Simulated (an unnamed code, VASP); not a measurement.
**Two plane-wave programs on Ag**

```
CELL_PARAMETERS angstrom
0.00000 2.11222 2.11222
2.11222 0.00000 2.11222
2.11222 2.11222 0.00000
ATOMIC_POSITIONS crystal
Ag 0.00000 0.00000 0.00000
```

Alike in both runs: task single point; functional PBE; k mesh 18 × 18 × 18; occupations gaussian, width 0.1 eV; no spin polarisation.

|  | VASP | unnamed code |
| --- | --- | --- |
| version | VASP 6.6.1 | unnamed code |
| potentials or method | VASP PAW PBE potentials, release 64 (Ag) | scalar-relativistic, plane waves, PAW |
| plane-wave cutoff (eV) | 500 | 420 |
| valence electrons in the cell | 11 | 19 |

|  | VASP | unnamed code | unnamed code less VASP |
| --- | --- | --- | --- |
| gap on the k mesh at the Fermi level (eV) | none | none | - |
| pressure (GPa) | -4.3 | -4.3 | +0.03 |

A gap of «none» marks a metal or a gap that the smearing closes. The functional is the same, so the differences come from potentials, cutoffs and numerics. VASP's potentials hold 11 valence electrons a cell and the unnamed code's 19, so a difference there can come from the potentials and not from the codes.

Cost of the runs:

|  | VASP | unnamed code |
| --- | --- | --- |
| wall time | not given | 5.7 s |
| run on | 1 core | 1 thread |
| processor | Intel Xeon 8259CL | not recorded |
| launch command | `mpirun -np 1 vasp_std > vasp.out` | `dft run input.yaml --threads 1 --pin off --max-ram 1331MiB --backend cpu --events-out ev --progress --plain --runs-dir out` |

Each time is that of a single run on a shared host, so it is rough. A time includes anything else that the run computed. The unnamed code was a development build. These times show the scale of the cost.
